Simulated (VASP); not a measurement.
# PtBr2 in VASP: single point with PBE

Aim: the single point of PtBr2 with PBE.

Everything below comes from runs of VASP 6.6.1. Logs are shortened: lines on timing, memory, paths and dates and some standing lists are left out, and cuts for length are marked.

## Step 1: The cell of the first run

The cell holds a sheet with vacuum, 3 atoms: a = 6.075 Å, b = 6.075 Å, c = 14.000 Å, α = 90.00°, β = 90.00°, γ = 120.00°.

The cell was built from a structure type or drawn by symmetry, and may not be a known phase.

## Step 2: Single point, PBE

File INCAR:

```
PREC = Accurate
ENCUT = 520
EDIFF = 1E-7
ISMEAR = 0
SIGMA = 0.1
LREAL = F
LASPH = T
NELM = 80
ALGO = Normal
ISIF = 2
LWAVE = F
LCHARG = F
LDIPOL = T
IDIPOL = 3
DIPOL = 0.5 0.5 0.500
GGA = PE
NBANDS = 19
```

File KPOINTS:

```
regular mesh
0
Gamma
  3 3 1
```

File POSCAR:

```
PtBr2
1.0
    6.0751420000      0.0000000000      0.0000000000
   -3.0375710000      5.2612280000      0.0000000000
    0.0000000000      0.0000000000     14.0000000000
Pt Br
1 2
Direct
    0.0000000000      0.0000000000      0.5000000000
    0.3333333300      0.6666666700      0.5000000000
    0.6666666700      0.3333333300      0.5000000000
```

Potentials or basis: VASP PAW PBE potentials, release 64 (Pt, Br).

The run is started by

```bash
$ cat potpaw_PBE.64/Pt/POTCAR potpaw_PBE.64/Br/POTCAR > POTCAR
$ mpirun -np 1 vasp_std > vasp.out
```

OUTCAR:

```text
PREC = Accurate
   ENCUT = 520
   EDIFF = 1E-7
   ISMEAR = 0
   LREAL = F
   LASPH = T
   NELM = 80
   ISIF = 2
   GGA = PE

 ion  position               nearest neighbor table
   1  0.000  0.000  0.500-
   2  0.333  0.667  0.500-
   3  0.667  0.333  0.500-

  LATTYP: Found a hexagonal cell.
 ALAT       =     6.0751420000
 C/A-ratio  =     2.3044728831

  Lattice vectors:

 A1 = (   6.0751420000,   0.0000000000,   0.0000000000)
 A2 = (  -3.0375710000,   5.2612280000,   0.0000000000)
 A3 = (   0.0000000000,   0.0000000000,  14.0000000000)

Analysis of symmetry for initial positions (statically):
=====================================================================
 Subroutine PRICEL returns:
 Original cell was already a primitive cell.

 Routine SETGRP: Setting up the symmetry group for a
 hexagonal supercell.

 Subroutine GETGRP returns: Found 24 space group operations
 (whereof 24 operations were pure point group operations)
 out of a pool of 24 trial point group operations.

The static configuration has the point symmetry D_6h.

Analysis of symmetry for dynamics (positions and initial velocities):
=====================================================================
 Subroutine PRICEL returns:
 Original cell was already a primitive cell.

 Routine SETGRP: Setting up the symmetry group for a
 hexagonal supercell.

 Subroutine GETGRP returns: Found 24 space group operations
 (whereof 24 operations were pure point group operations)
 out of a pool of 24 trial point group operations.

The dynamic configuration has the point symmetry D_6h.

 Subroutine INISYM returns: Found 24 space group operations
 (whereof 24 operations are pure point group operations),
 and found     1 'primitive' translations

----------------------------------------------------------------------------------------

                                     Primitive cell

  volume of cell :     447.4779

  direct lattice vectors                    reciprocal lattice vectors
     6.075142000  0.000000000  0.000000000     0.164605206  0.095034847  0.000000000
    -3.037571000  5.261228000  0.000000000     0.000000000  0.190069695  0.000000000
     0.000000000  0.000000000 14.000000000     0.000000000  0.000000000  0.071428571

  length of vectors
     6.075142000  6.075142603 14.000000000     0.190069714  0.190069695  0.071428571

  position of ions in fractional coordinates (direct lattice)
     0.000000000  0.000000000  0.500000000
     0.333333330  0.666666670  0.500000000
     0.666666670  0.333333330  0.500000000

  ion indices of the primitive-cell ions
   primitive index   ion index
                 1           1
                 2           2
                 3           3

----------------------------------------------------------------------------------------

 KPOINTS: regular mesh

Automatic generation of k-mesh.
 Grid dimensions read from file:
 generate k-points for:    3    3    1

 Generating k-lattice:

  Cartesian coordinates                     Fractional coordinates (reciprocal lattice)
     0.054868402  0.031678282  0.000000000     0.333333333  0.000000000  0.000000000
     0.000000000  0.063356565  0.000000000     0.000000000  0.333333333  0.000000000
     0.000000000  0.000000000  0.071428571     0.000000000  0.000000000  1.000000000

  Length of vectors
     0.063356571  0.063356565  0.071428571

  Shift w.r.t. Gamma in fractional coordinates (k-lattice)
     0.000000000  0.000000000  0.000000000

 Subroutine IBZKPT returns following result:
 ===========================================

 Found      3 irreducible k-points:

 Following reciprocal coordinates:
            Coordinates               Weight
  0.000000  0.000000  0.000000      1.000000
  0.333333 -0.000000  0.000000      6.000000
  0.333333  0.333333  0.000000      2.000000
   k-points           NKPTS =      3   k-points in BZ     NKDIM =      3   number of bands    NBANDS=     19
   number of dos      NEDOS =    301   number of ions     NIONS =      3
   total plane-waves  NPLWV = 248832
   dimension x,y,z NGX =    48 NGY =   48 NGZ =  108
   dimension x,y,z NGXF=    96 NGYF=   96 NGZF=  216
   ions per type =               1   2
   NGX,Y,Z   is equivalent  to a cutoff of  13.14, 13.14, 12.82 a.u.
   NGXF,Y,Z  is equivalent  to a cutoff of  26.27, 26.27, 25.65 a.u.
 SYSTEM =  unknown system
   PREC   = accura    normal or accurate (medium, high low for compatibility)
   ISTART =      0    job   : 0-new  1-cont  2-samecut
   ICHARG =      2    charge: 1-file 2-atom 10-const
   ISPIN  =      1    spin polarized calculation?
   LNONCOLLINEAR =      F non collinear calculations
   LSORBIT =      F    spin-orbit coupling
   LASPH  =      T    aspherical Exc in radial PAW
   ENCUT  =  520.0 eV  38.22 Ry    6.18 a.u.  11.30 11.30 26.03*2*pi/ulx,y,z
   NELM   =     80;   NELMIN=  2; NELMDL= -5     # of ELM steps
   EDIFF  = 0.1E-06   stopping-criterion for ELM
   LREAL  =      F    real-space projection
   EDIFFG = 0.1E-05   stopping-criterion for IOM
   NSW    =      0    number of steps for IOM
   IBRION =     -1    ionic relax: 0-MD 1-quasi-New 2-CG
   NFREE  =      0    steps in history (QN), initial steepest desc. (CG)
   ISIF   =      2    stress and relaxation
   ISYM   =      2    0-nonsym 1-usesym 2-fastsym
   POTIM  = 0.5000    time-step for ionic-motion
   TEBEG  =    0.0;   TEEND  =   0.0 temperature during run
   PSTRESS=    0.0 pullay stress
   NELECT =      24.0000    total number of electrons
   NUPDOWN=      -1.0000    fix difference up-down
   EMIN   =  10.00;   EMAX   =-10.00  energy-range for DOS
   EFERMI =   0.00;   METHOD = LEGACY
   ISMEAR =     0;   SIGMA  =   0.10  broadening in eV -4-tet -1-fermi 0-gaus
   EFERMI_NEDOS =   21; number of points for ismear=-14 and -15
   IALGO  =     38    algorithm
   IMIX   =      4    mixing-type and parameters
     AMIX     =   0.40;   BMIX     =  1.00
     AMIX_MAG =   1.60;   BMIX_MAG =  1.00
  volume/ion in A,a.u.               =     149.16      1006.58
  Fermi-wavevector in a.u.,A,eV,Ry     =   0.617383  1.166685  5.186022  0.381162
  Thomas-Fermi vector in A             =   1.675449
   LORBIT       =      0    0 simple, 1 ext, 2 COOP (PROOUT), +10 PAW based schemes
   GGA     = PE    functional components
   LHFCALC =     F    Hartree Fock is set to
   AEXX    =    0.0000 exact exchange contribution
   IVDW    =     0    specifies the selected vdW correction
   LEPSILON=     F    determine dielectric tensor
   LRPA    =     F    only Hartree local field effects (RPA)
 non-spin polarized calculation
 Gauss-broadening in eV      SIGMA  =   0.10
  energy-cutoff  :      520.00
  volume of cell :      447.48
 maximum number of plane-waves:     12089
 NGX is ok and might be reduce to    48
   NGX = 23   NGY = 23   NGZ = 53

 dipolmoment           0.000000      0.000000     -0.000000 electrons x Angstroem

 number of electron      24.0000001 magnetization

 dipolmoment           0.000000      0.000000      0.000000 electrons x Angstroem

 Free energy of the ion-electron system (eV)
  ---------------------------------------------------
  ext. energy  EPLUGINS =         0.00000000
  ---------------------------------------------------
  free energy    TOTEN  =        -4.69683906 eV

  energy without entropy =       -4.63438357  energy(sigma->0) =       -4.66561131

 E-fermi :  -5.2823     XC(G=0):  -2.5909

 val. band max:       -5.2832931923   @ k =   0.3333   0.3333   0.0000
 cond. band min:      -4.9333617249   @ k =   0.3333  -0.0000   0.0000
 fundamental gap:      0.3499314675
 Fermi energy:        -5.2822868922

 k-point     1 :       0.0000    0.0000    0.0000
  band No.  band energies     occupation
      1     -18.7585      2.00000
      2     -18.2237      2.00000
      3      -7.5429      2.00000
      4      -7.5429      2.00000
      5      -6.4346      2.00000
      6      -5.8906      2.00000
[... 11 lines left out ...]
     18       1.7722      0.00000
     19       2.4437      0.00000

 k-point     2 :       0.3333   -0.0000    0.0000
  band No.  band energies     occupation
      1     -18.6484      2.00000
      2     -18.3439      2.00000
      3      -7.4873      2.00000
      4      -7.4640      2.00000
      5      -6.4873      2.00000
      6      -6.3653      2.00000
[... 11 lines left out ...]
     18       1.8772      0.00000
     19       2.6104      0.00000

 k-point     3 :       0.3333    0.3333    0.0000
  band No.  band energies     occupation
      1     -18.4984      2.00000
      2     -18.4984      2.00000
      3      -8.0321      2.00000
      4      -6.6877      2.00000
      5      -6.6877      2.00000
      6      -6.1669      2.00000
[... 11 lines left out ...]
     18       2.9625      0.00000
     19       2.9625      0.00000

------------------------ aborting loop because EDIFF is reached ----------------------------------------

 vacuum level on the upper side and lower side of the slab       (xc-potential included)        -0.007        -0.007

  FORCE on cell =-STRESS in cart. coord.  units (eV):
  Direction    XX          YY          ZZ          XY          YZ          ZX
  --------------------------------------------------------------------------------------
  -------------------------------------------------------------------------------------
  Total       -7.5666336     -7.5666356     -0.0145078      0.0000000      0.0000000      0.0000000
  in kB      -27.0920393    -27.0920465     -0.0519447      0.0000000      0.0000000      0.0000000
  external PRESSURE =     -18.0786768 kB  Pullay stress =       0.0000000 kB

 VOLUME and BASIS-vectors are now :
 -----------------------------------------------------------------------------
  energy-cutoff  :      520.00
  volume of cell :      447.48
      direct lattice vectors                 reciprocal lattice vectors
     6.075142000  0.000000000  0.000000000     0.164605206  0.095034847  0.000000000
    -3.037571000  5.261228000  0.000000000     0.000000000  0.190069695  0.000000000
     0.000000000  0.000000000 14.000000000     0.000000000  0.000000000  0.071428571

 POSITION                                       TOTAL-FORCE (eV/Angst)
 -----------------------------------------------------------------------------------
      0.00000      0.00000      7.00000        -0.000000      0.000000      0.000000
     -0.00000      3.50749      7.00000        -0.000000     -0.000000      0.000000
      3.03757      1.75374      7.00000         0.000000      0.000000      0.000000
 -----------------------------------------------------------------------------------
    total drift:                                0.000000     -0.000000      0.000000

  FREE ENERGIE OF THE ION-ELECTRON SYSTEM (eV)
  ---------------------------------------------------
  free  energy   TOTEN  =        -4.6968390565 eV

  energy  without entropy=       -4.6343835717  energy(sigma->0) =       -4.66561131

 vacuum level on the upper side and lower side of the slab         1.527         1.527
```

Wall time 91 s (1 thread of AMD EPYC 7R43 (Zen 3), shared host); peak memory 0.49 GiB.

Results:

```yaml
Free_energy: -4.6968 eV
Band_gap_on_the_k_mesh: zero (filled and empty bands touch)
```

Levels at points of the mesh, in eV from the Fermi level:
```
           k point  band 10  band 11  band 12  band 13  band 14  band 15  band 16  band 17
(0.00, 0.00, 0.00)    -0.26    -0.22    -0.03    -0.03     0.49     5.78     6.32     7.05
```

Caveat: the k points lie up to 0.40 Å⁻¹ apart; spin-orbit coupling is left out, which moves the levels of the heavy elements.
